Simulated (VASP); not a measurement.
Wanted: the native input for a VASP 6.6.1 run.

```
Task                   : single point
Functional             : PBE
Potentials or basis    : VASP PAW PBE potentials, release 64 (B, Sb, Pd)
Cutoff                 : 500 eV
k mesh                 : 4 × 4 × 4
Occupations            : gaussian, width 0.1 eV
Spin                   : no spin polarisation
Dipole correction      : no
Further INCAR settings : ALGO = Normal; EDIFF = 1e-06; NBANDS = 27
```

The structure of BSbPd3 lies in POSCAR:

```
BSbPd3
1.0
    4.1806778687      0.0000000000      0.0000000000
    0.0000000000      4.1806778687      0.0000000000
    0.0000000000      0.0000000000      4.1806778687
B Sb Pd
1 1 3
Direct
    0.0000000000      0.0000000000      0.0000000000
    0.5000000000      0.5000000000      0.5000000000
    0.0000000000      0.5000000000      0.5000000000
    0.5000000000      0.0000000000      0.5000000000
    0.5000000000      0.5000000000      0.0000000000
```

The input as run:

INCAR

```
PREC = Accurate
ENCUT = 500
EDIFF = 1E-6
ISMEAR = 0
SIGMA = 0.1
LREAL = F
LASPH = T
NELM = 120
ALGO = Normal
ISIF = 2
LWAVE = F
LCHARG = F
GGA = PE
NBANDS = 27
GGA_COMPAT = F
```

KPOINTS

```
regular mesh
0
Gamma
  4 4 4
```

Potentials or basis: VASP PAW PBE potentials, release 64 (B, Sb, Pd).

The run is started by

```sh
$ cat potpaw_PBE.64/B/POTCAR potpaw_PBE.64/Sb/POTCAR potpaw_PBE.64/Pd/POTCAR > POTCAR
$ mpirun -np 1 vasp_std > vasp.out
```

It gave:

```
Pressure               : 104.3 GPa
Band gap on the k mesh : zero (bands 19 and 20 overlap by 1.91 eV)
```

Caveat: the k points lie up to 0.38 Å⁻¹ apart, too coarse for converged energies and pressures of a metal; spin-orbit coupling is left out, which moves the levels of the heavy elements.

It took 22 s on 1 thread of Intel Xeon 8481C (shared host), peak memory 0.17 GiB.
